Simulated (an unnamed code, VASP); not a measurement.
# SiC in VASP and in the unnamed code

```xyz
4
Lattice="3.0755 0.0000 0.0000 -1.5378 2.6635 0.0000 0.0000 0.0000 5.0486" Properties=species:S:1:pos:R:3 pbc="T T T"
Si    0.0000    1.7756    0.0232
Si    1.5378    0.8878    2.5475
C     0.0000    1.7756    1.9205
C     1.5378    0.8878    4.4448
```

Alike in both runs: task single point; functional HSE06; k mesh 6 × 6 × 4; occupations fermi-dirac, width 0.02 eV; no spin polarisation.

```csv
,VASP,unnamed code
version,VASP 6.6.1,unnamed code
potentials or method,"VASP PAW PBE potentials, release 64 (Si, C)",PAW plane waves
plane-wave cutoff (eV),520,420
valence electrons in the cell,16,16
```

|  | VASP | unnamed code | unnamed code less VASP |
| --- | --- | --- | --- |
| gap on the k mesh at the Fermi level (eV) | 3.16 | 3.16 | -0.001 |
| pressure (GPa) | -1.6 | -1.2 | +0.40 |
| traceless stress, the component that is largest in VASP (GPa) | -0.31 | -0.35 | -0.035 |
| rms of the force components (eV/Å) | 0.011 | 0.012 | +0.0003 |

Atom by atom the forces differ by 0.000 eV/Å (rms over components). With one functional, cell and mesh, what is left measures potentials, basis and numerics. The unnamed code's warnings: stress exchange threshold loose, stress scf threshold loose.

Run times:

|  | VASP | unnamed code |
| --- | --- | --- |
| wall time | not given | 69 s |
| run on | 1 core | 2 threads |
| processor | Intel Xeon Platinum 8488C (Sapphire Rapids) | Arm Neoverse V1 |
| launch command | `mpirun -np 1 vasp_std > vasp.out` | `dft run input.yaml --threads 2 --pin off --max-ram 5632MiB --backend cpu --events-out ev --progress --plain --runs-dir out` |

Each time is that of a single run on a shared host, so it is rough. A run may also have computed things that aren't shown. The unnamed code was a development build.
